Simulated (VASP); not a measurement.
# Cu (I4/mmm) in VASP: notebook

Cu is run at these levels: LDA; tasks: single point.

Everything below comes from runs of VASP 6.6.1. Logs are shortened: lines on timing, memory, paths and dates and some standing lists are left out, and cuts for length are marked.

**1. The cell of the first run**

The structure is tetragonal, space group I4/mmm (No. 139). Conventional cell: a = 2.861 Å, b = 2.861 Å, c = 2.456 Å, α = 90.00°, β = 90.00°, γ = 90.00°. Within 3.1 Å of Cu (site symmetry 4/mmm) lie 14 Cu at 2.37 to 2.86 Å.

**2. Single point, LDA (10.05 Å³/atom)**

INCAR

```
  ALGO = Fast
  EDIFF = 1E-6
  ENCUT = 520
  ISIF = 2
  ISMEAR = 0
  LASPH = True
  LCHARG = False
  LREAL = False
  LWAVE = False
  NBANDS = 12
  NELM = 100
  PREC = Accurate
  SIGMA = 0.15
```

KPOINTS

```
k-points
0
Gamma
  24 24 24
```

POSCAR

```
Cu
1.0
   -1.4307408935      1.4307408935      1.2280049089
    1.4307408935     -1.4307408935      1.2280049089
    1.4307408935      1.4307408935     -1.2280049089
Cu
1
Direct
    0.0000000000      0.0000000000      0.0000000000
```

Potentials or basis: VASP PAW LDA potentials, release 64 (Cu).

Run with:

```console
$ cat potpaw_LDA.64/Cu/POTCAR > POTCAR
$ mpirun -np 1 vasp_std > vasp.out
```

OUTCAR:

```text
EDIFF = 1E-6
   ENCUT = 520
   ISIF = 2
   ISMEAR = 0
   LASPH = True
   LREAL = False
   NELM = 100
   PREC = Accurate

 ion  position               nearest neighbor table
   1  0.000  0.000  0.000-

  LATTYP: Found a body centered tetragonal cell.
 ALAT       =     2.8614817870
 C/A-ratio  =     0.8583000000

  Lattice vectors:

 A1 = (  -1.4307408935,   1.4307408935,   1.2280049089)
 A2 = (   1.4307408935,  -1.4307408935,   1.2280049089)
 A3 = (   1.4307408935,   1.4307408935,  -1.2280049089)

Analysis of symmetry for initial positions (statically):
=====================================================================
 Subroutine PRICEL returns:
 Original cell was already a primitive cell.

 Routine SETGRP: Setting up the symmetry group for a
 body centered tetragonal supercell.

 Subroutine GETGRP returns: Found 16 space group operations
 (whereof 16 operations were pure point group operations)
 out of a pool of 16 trial point group operations.

The static configuration has the point symmetry D_4h.

Analysis of symmetry for dynamics (positions and initial velocities):
=====================================================================
 Subroutine PRICEL returns:
 Original cell was already a primitive cell.

 Routine SETGRP: Setting up the symmetry group for a
 body centered tetragonal supercell.

 Subroutine GETGRP returns: Found 16 space group operations
 (whereof 16 operations were pure point group operations)
 out of a pool of 16 trial point group operations.

The dynamic configuration has the point symmetry D_4h.

 Subroutine INISYM returns: Found 16 space group operations
 (whereof 16 operations are pure point group operations),
 and found     1 'primitive' translations

----------------------------------------------------------------------------------------

                                     Primitive cell

  volume of cell :      10.0550

  direct lattice vectors                    reciprocal lattice vectors
    -1.430740894  1.430740894  1.228004909     0.000000000  0.349469287  0.407164496
     1.430740894 -1.430740894  1.228004909     0.349469287  0.000000000  0.407164496
     1.430740894  1.430740894 -1.228004909     0.349469287  0.349469287  0.000000000

  length of vectors
     2.366861860  2.366861860  2.366861860     0.536574048  0.536574048  0.494224205

  position of ions in fractional coordinates (direct lattice)
     0.000000000  0.000000000  0.000000000

  ion indices of the primitive-cell ions
   primitive index   ion index
                 1           1

----------------------------------------------------------------------------------------

 KPOINTS: k-points

Automatic generation of k-mesh.
 Grid dimensions read from file:
 generate k-points for:   24   24   24

 Generating k-lattice:

  Cartesian coordinates                     Fractional coordinates (reciprocal lattice)
     0.000000000  0.014561220  0.016965187     0.041666667 -0.000000000  0.000000000
     0.014561220  0.000000000  0.016965187    -0.000000000  0.041666667  0.000000000
     0.014561220  0.014561220  0.000000000     0.000000000  0.000000000  0.041666667

  Length of vectors
     0.022357252  0.022357252  0.020592675

  Shift w.r.t. Gamma in fractional coordinates (k-lattice)
     0.000000000  0.000000000  0.000000000

 Subroutine IBZKPT returns following result:
 ===========================================

 Found   1063 irreducible k-points:

 Following reciprocal coordinates:
            Coordinates               Weight
  0.000000  0.000000  0.000000      1.000000
  0.041667  0.000000  0.000000      8.000000
  0.083333  0.000000  0.000000      8.000000
  0.125000  0.000000 -0.000000      8.000000
  0.166667  0.000000 -0.000000      8.000000
  0.208333  0.000000 -0.000000      8.000000
[... 16 lines left out ...]
  0.416667  0.041667 -0.000000     16.000000
  0.458333  0.041667 -0.000000     16.000000
 [... further k-points ...]
   k-points           NKPTS =   1063   k-points in BZ     NKDIM =   1063   number of bands    NBANDS=     12
   number of dos      NEDOS =    301   number of ions     NIONS =      1
   total plane-waves  NPLWV =   5832
   dimension x,y,z NGX =    18 NGY =   18 NGZ =   18
   dimension x,y,z NGXF=    36 NGYF=   36 NGZF=   36
   ions per type =               1
   NGX,Y,Z   is equivalent  to a cutoff of  12.64, 12.64, 12.64 a.u.
   NGXF,Y,Z  is equivalent  to a cutoff of  25.29, 25.29, 25.29 a.u.
 SYSTEM =  unknown system
   PREC   = accura    normal or accurate (medium, high low for compatibility)
   ISTART =      0    job   : 0-new  1-cont  2-samecut
   ICHARG =      2    charge: 1-file 2-atom 10-const
   ISPIN  =      1    spin polarized calculation?
   LNONCOLLINEAR =      F non collinear calculations
   LSORBIT =      F    spin-orbit coupling
   LASPH  =      T    aspherical Exc in radial PAW
   ENCUT  =  520.0 eV  38.22 Ry    6.18 a.u.   4.40  4.40  4.40*2*pi/ulx,y,z
   NELM   =    100;   NELMIN=  2; NELMDL= -5     # of ELM steps
   EDIFF  = 0.1E-05   stopping-criterion for ELM
   LREAL  =      F    real-space projection
   EDIFFG = 0.1E-04   stopping-criterion for IOM
   NSW    =      0    number of steps for IOM
   IBRION =     -1    ionic relax: 0-MD 1-quasi-New 2-CG
   NFREE  =      0    steps in history (QN), initial steepest desc. (CG)
   ISIF   =      2    stress and relaxation
   ISYM   =      2    0-nonsym 1-usesym 2-fastsym
   POTIM  = 0.5000    time-step for ionic-motion
   TEBEG  =    0.0;   TEEND  =   0.0 temperature during run
   PSTRESS=    0.0 pullay stress
   NELECT =      11.0000    total number of electrons
   NUPDOWN=      -1.0000    fix difference up-down
   EMIN   =  10.00;   EMAX   =-10.00  energy-range for DOS
   EFERMI =   0.00;   METHOD = LEGACY
   ISMEAR =     0;   SIGMA  =   0.15  broadening in eV -4-tet -1-fermi 0-gaus
   EFERMI_NEDOS =   21; number of points for ismear=-14 and -15
   IALGO  =     68    algorithm
   IMIX   =      4    mixing-type and parameters
     AMIX     =   0.40;   BMIX     =  1.00
     AMIX_MAG =   1.60;   BMIX_MAG =  1.00
  volume/ion in A,a.u.               =      10.05        67.85
  Fermi-wavevector in a.u.,A,eV,Ry     =   1.686857  3.187698 38.715213  2.845488
  Thomas-Fermi vector in A             =   2.769447
   LORBIT       =      0    0 simple, 1 ext, 2 COOP (PROOUT), +10 PAW based schemes
   GGA     = CA    functional components
   LHFCALC =     F    Hartree Fock is set to
   AEXX    =    0.0000 exact exchange contribution
   IVDW    =     0    specifies the selected vdW correction
   LEPSILON=     F    determine dielectric tensor
   LRPA    =     F    only Hartree local field effects (RPA)
 non-spin polarized calculation
 RMM-DIIS sequential band-by-band and
 Gauss-broadening in eV      SIGMA  =   0.15
  energy-cutoff  :      520.00
  volume of cell :       10.05
 maximum number of plane-waves:       289
 NGX is ok and might be reduce to    18

 number of electron      11.0000001 magnetization

 Free energy of the ion-electron system (eV)
  ---------------------------------------------------
  ext. energy  EPLUGINS =         0.00000000
  ---------------------------------------------------
  free energy    TOTEN  =        -4.60405039 eV

  energy without entropy =       -4.60049730  energy(sigma->0) =       -4.60227385

 E-fermi :   9.5859     XC(G=0): -14.0677

 val. band max:        9.5800424132   @ k =   0.5000   0.2500   0.0833
 cond. band min:       9.5938552265   @ k =  -0.1667   0.4167   0.1667
 fundamental gap:      0.0138128133
 Fermi energy:         9.5858754792

 k-point     1 :       0.0000    0.0000    0.0000
  band No.  band energies     occupation
      1      -1.0969      2.00000
      2       5.3524      2.00000
      3       6.1809      2.00000
      4       6.1809      2.00000
      5       6.5331      2.00000
      6       7.4367      2.00000
      7      34.1013      0.00000
      8      34.1013      0.00000
      9      38.7912      0.00000
     10      39.3201      0.00000
     11      39.5070      0.00000
     12      41.6434      0.00000

 k-point     2 :       0.0417    0.0000    0.0000
  band No.  band energies     occupation
      1      -1.0165      2.00000
      2       5.3661      2.00000
      3       6.1727      2.00000
      4       6.1790      2.00000
      5       6.5437      2.00000
      6       7.4214      2.00000
      7      33.8811      0.00000
      8      33.9094      0.00000
      9      38.4394      0.00000
     10      38.8641      0.00000
     11      39.5948      0.00000
     12      40.8554      0.00000

 k-point     3 :       0.0833    0.0000    0.0000
  band No.  band energies     occupation
      1      -0.7770      2.00000
      2       5.3964      2.00000
      3       6.1419      2.00000
      4       6.1846      2.00000
      5       6.5815      2.00000
      6       7.3790      2.00000
      7      33.2682      0.00000
      8      33.4337      0.00000
      9      36.3713      0.00000
     10      38.4382      0.00000
     11      39.7846      0.00000
     12      40.0060      0.00000
[... 286 lines left out ...]
 k-point    23 :       0.4167    0.0417   -0.0000
  band No.  band energies     occupation
      1       3.4983      2.00000
      2       4.6916      2.00000
      3       6.9613      2.00000
      4       7.5298      2.00000
      5       7.7861      2.00000
      6       8.7181      2.00000
      7      16.6697      0.00000
      8      27.0563      0.00000
      9      27.6953      0.00000
     10      32.3702      0.00000
     11      35.9506      0.00000
     12      43.6360      0.00000

 k-point    24 :       0.4583    0.0417   -0.0000
  band No.  band energies     occupation
      1       3.5256      2.00000
      2       4.6583      2.00000
      3       6.9841      2.00000
      4       7.6109      2.00000
      5       7.8798      2.00000
      6       9.3032      1.99231
      7      15.7050      0.00000
      8      26.7613      0.00000
      9      27.4990      0.00000
     10      32.3461      0.00000
     11      35.9961      0.00000
     12      44.1295      0.00000

 [... further k-points ...]

------------------------ aborting loop because EDIFF is reached ----------------------------------------

  FORCE on cell =-STRESS in cart. coord.  units (eV):
  Direction    XX          YY          ZZ          XY          YZ          ZX
  --------------------------------------------------------------------------------------
  -------------------------------------------------------------------------------------
  Total        1.2080269      1.2080269      1.6799361      0.0000000     -0.0000000      0.0000000
  in kB      192.4886471    192.4886471    267.6832898      0.0000000     -0.0000000      0.0000000
  external PRESSURE =     217.5535280 kB  Pullay stress =       0.0000000 kB

 VOLUME and BASIS-vectors are now :
 -----------------------------------------------------------------------------
  energy-cutoff  :      520.00
  volume of cell :       10.05
      direct lattice vectors                 reciprocal lattice vectors
    -1.430740894  1.430740894  1.228004909     0.000000000  0.349469287  0.407164496
     1.430740894 -1.430740894  1.228004909     0.349469287  0.000000000  0.407164496
     1.430740894  1.430740894 -1.228004909     0.349469287  0.349469287  0.000000000

 POSITION                                       TOTAL-FORCE (eV/Angst)
 -----------------------------------------------------------------------------------
      0.00000      0.00000      0.00000         0.000000      0.000000      0.000000
 -----------------------------------------------------------------------------------
    total drift:                                0.000000     -0.000000      0.000000

  FREE ENERGIE OF THE ION-ELECTRON SYSTEM (eV)
  ---------------------------------------------------
  free  energy   TOTEN  =        -4.6040503916 eV

  energy  without entropy=       -4.6004973005  energy(sigma->0) =       -4.60227385
```

Run time: 1.8 min. Hardware: 1 thread of AMD EPYC 7R13 (Zen 3), shared host; peak memory 0.19 GiB.

Results:

* Free energy: -4.6041 eV
* Pressure: 21.8 GPa
* Band gap on the k mesh: zero (an odd number of electrons rules out a gap without spin polarisation)

Stress tensor (GPa, compression positive):
```
19.25  0.00  0.00
 0.00 19.25  0.00
 0.00  0.00 26.77
```

Levels at points of the mesh, in eV from the Fermi level:
```csv
k point,band 2,band 3,band 4,band 5,band 6,band 7,band 8,band 9,band 10,band 11
"(0.00, 0.00, 0.00)",-4.23,-3.40,-3.40,-3.05,-2.15,24.52,24.52,29.21,29.73,29.92
"(0.50, 0.00, 0.00)",-4.94,-2.57,-1.89,-1.57,-0.48,6.00,17.64,18.05,22.33,26.05
"(0.50, 0.50, 0.00)",-3.98,-3.14,-2.52,-1.85,-1.61,4.09,21.88,23.31,26.49,29.65
"(0.50, 0.50, 0.50)",-5.69,-1.79,-1.79,-1.62,6.83,6.83,13.36,13.57,14.59,21.26
```

Caveat: the stress differs along the axes, from 19 to 27 GPa.

**3. Single point, LDA (10.06 Å³/atom)**

INCAR

```
SYSTEM = Cu
ALGO = Normal ; EDIFF = 1E-6
ENCUT = 520 ; GGA = CA
ISIF = 2 ; ISMEAR = 0
LASPH = .True. ; LCHARG = .False.
LREAL = .False. ; LWAVE = .False.
NBANDS = 12 ; NELM = 80
PREC = Accurate ; SIGMA = 0.15
```

KPOINTS

```
k-points
0
Gamma
  24 24 24
  0 0 0
```

POSCAR

```
Cu
1.0
   -1.4022945808      1.4022945808      1.2783317399
    1.4022945808     -1.4022945808      1.2783317399
    1.4022945808      1.4022945808     -1.2783317399
Cu
1
Direct
    0.0000000000      0.0000000000      0.0000000000
```

Potentials or basis: VASP PAW LDA potentials, release 64 (Cu).

Run with:

```console
$ cat potpaw_LDA.64/Cu/POTCAR > POTCAR
$ mpirun -np 1 vasp_std > vasp.out
```

Wall time 73 s (1 thread of AMD EPYC 7R13 (Zen 3), shared host); peak memory 0.19 GiB.

It converged, with:

* Free energy: -4.6140 eV
* Pressure: 20.2 GPa
* Band gap on the k mesh: zero (an odd number of electrons rules out a gap without spin polarisation)

Stress tensor (GPa, compression positive):
```
19.64  0.00  0.00
 0.00 19.64  0.00
 0.00  0.00 21.42
```

Levels at points of the mesh, in eV from the Fermi level:
```
           k point  band 2  band 3  band 4  band 5  band 6  band 7  band 8  band 9  band 10  band 11
(0.00, 0.00, 0.00)   -4.05   -3.56   -3.56   -2.76   -2.24   25.54   25.54   28.37    30.59    30.59
(0.50, 0.00, 0.00)   -4.84   -2.51   -2.06   -1.52   -0.73    5.66   18.05   18.56    22.72    26.47
(0.50, 0.50, 0.00)   -4.26   -2.86   -2.43   -1.57   -1.54    4.53   20.59   21.69    25.17    28.66
(0.50, 0.50, 0.50)   -5.68   -1.77   -1.77   -1.65    7.61    7.61   11.60   13.98    15.12    19.85
```

Caveat: the cell stands under pressure.

(Part 1 of 3 ends here.)
